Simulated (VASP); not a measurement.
**KCdCO3F: relaxation of cell and atoms with PBE**

The system is KCdCO3F.

```
K Cd C O F
1.0
     5.14032   -0.01987    0.10414
    -2.57218    4.39024   -0.07008
    -0.10143    0.04651    4.41394
K Cd C O F
1 1 1 3 1
Direct
  0.01662 0.99371 0.00044
  0.66611 0.32268 0.50003
  0.32148 0.64298 0.51378
  0.19530 0.37656 0.49768
  0.19664 0.80397 0.49671
  0.60175 0.81499 0.50168
  0.65957 0.31273 0.02235
```

```json
{
 "Program": "VASP 6.6.1",
 "Task": "relaxation of cell and atoms",
 "Functional": "PBE",
 "Potentials or basis": "VASP PAW PBE potentials, release 64 (K_sv, Cd, C, O, F)",
 "Cutoff": "600 eV",
 "k mesh": "4 × 4 × 4",
 "Occupations": "gaussian, width 0.1 eV",
 "Spin": "no spin polarisation",
 "Dipole correction": "no",
 "Further INCAR settings": "ALGO = Normal; EDIFF = 1e-06; IBRION = 2; EDIFFG = -0.05; NSW = 100; ISIF = 3"
}
```

The relaxed volume is 15.39 Å³/atom and the relaxed cell is a = 5.233 Å, b = 5.243 Å, c = 4.532 Å, α = 89.98°, β = 90.10°, γ = 119.97°. The space group after relaxing (to 0.1 Å) is P-6 (No. 174) and the pressure after relaxing is -0.1 GPa. The largest force after relaxing is 0.041 eV/Å and the band gap on the k mesh is 3.03 eV (least direct gap 3.70 eV).

Forces on the atoms (eV/Å):
```
K    0.040  0.009 -0.005
Cd  -0.005  0.000  0.014
C   -0.013  0.015 -0.026
O   -0.019  0.031  0.006
O    0.027 -0.025  0.000
O   -0.035 -0.018  0.005
F    0.004 -0.012  0.006
```

Stress tensor (GPa, compression positive):
```
-0.07  0.02  0.01
 0.02 -0.26  0.01
 0.01  0.01  0.16
```

Final structure:
```xyz
7
Lattice="5.2314 -0.0109 0.1087 -2.6088 4.5476 -0.0884 -0.1021 0.0315 4.5307" Properties=species:S:1:pos:R:3 pbc="T T T"
K     2.6122    4.4837    0.0434
Cd    2.5886    1.4792    2.3258
C    -0.0251    3.0010    2.2670
O     0.3339    1.7508    2.2799
O    -1.2864    3.3167    2.2422
O     0.8788    3.9376    2.2756
F     2.6401    1.4781    0.0614
```

Levels at points of the mesh, in eV from the valence-band top:
```csv
k point,band 21,band 22,band 23,band 24,band 25,band 26,band 27,band 28,band 29,band 30
"(0.00, 0.00, 0.00)",-1.34,-1.33,-1.21,-1.19,-0.67,3.03,5.88,6.85,8.89,8.94
"(0.50, 0.00, 0.00)",-2.24,-1.61,-1.20,-1.18,0.00,4.63,5.94,6.34,8.45,9.26
"(0.00, 0.50, 0.00)",-2.23,-1.60,-1.21,-1.17,-0.01,4.63,5.95,6.32,8.43,9.21
"(0.50, 0.50, 0.00)",-2.24,-1.60,-1.21,-1.17,-0.01,4.62,5.95,6.33,8.41,9.25
"(0.00, 0.00, 0.50)",-1.48,-1.48,-1.16,-1.15,0.00,4.99,5.21,6.67,8.95,9.02
"(0.50, 0.00, 0.50)",-1.89,-1.39,-1.17,-0.87,0.00,5.98,5.99,7.35,8.11,8.44
"(0.00, 0.50, 0.50)",-1.88,-1.39,-1.16,-0.88,0.00,5.97,6.00,7.34,8.11,8.41
"(0.50, 0.50, 0.50)",-1.88,-1.38,-1.17,-0.87,0.00,5.97,5.99,7.36,8.14,8.41
```

It took 32 min on 1 thread of AMD EPYC 9R45 96-Core Processor (Zen 5) (shared host), peak memory 0.33 GiB.

Caveat: the relaxation stopped at a loose force limit of 0.05 eV/Å, so its end isn't a converged minimum. A k mesh can miss the band edges.
